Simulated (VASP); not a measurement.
B:

```
CELL_PARAMETERS angstrom
1.88524 0.00000 0.00000
0.00000 1.88524 0.00000
0.00000 0.00000 1.88524
ATOMIC_POSITIONS crystal
B 0.50000 0.50000 0.50000
```

This isn't the form of B at room conditions, which is rhombohedral.

Program: VASP 6.6.1. Alike in all runs: task single point; potentials or basis VASP PAW PBE potentials, release 64 (B); no spin polarisation; cell as given; smearing fermi-dirac 0.05 eV.

Order these runs on this cell by their pressure, lowest first.
A. level PBEsol-based global hybrid with 25 % exact exchange; k mesh 7 × 7 × 7; cutoff (eV) 420
B. level r2SCAN0; k mesh 7 × 7 × 7; cutoff (eV) 460
C. level PBE0; k mesh 8 × 8 × 8; cutoff (eV) 420

A (-6.6 GPa), B (-5.0 GPa), C (-1.4 GPa).

Caveats: all runs use coarse meshes; the PAW data sets were made with another functional, which shifts forces and pressure a little; an odd number of electrons without spin polarisation forces a metal; a magnetic or distorted state may lie lower.

Timing: 3 timed runs behind this took 17 to 86 s of wall time each, on one MPI rank of various AMD EPYC and Intel Xeon processors. Of these: r2SCAN0 single point, 52 s; PBE0 single point, 86 s. Each time covers all that its run computed. The hosts were shared with other jobs, which can slow a run.
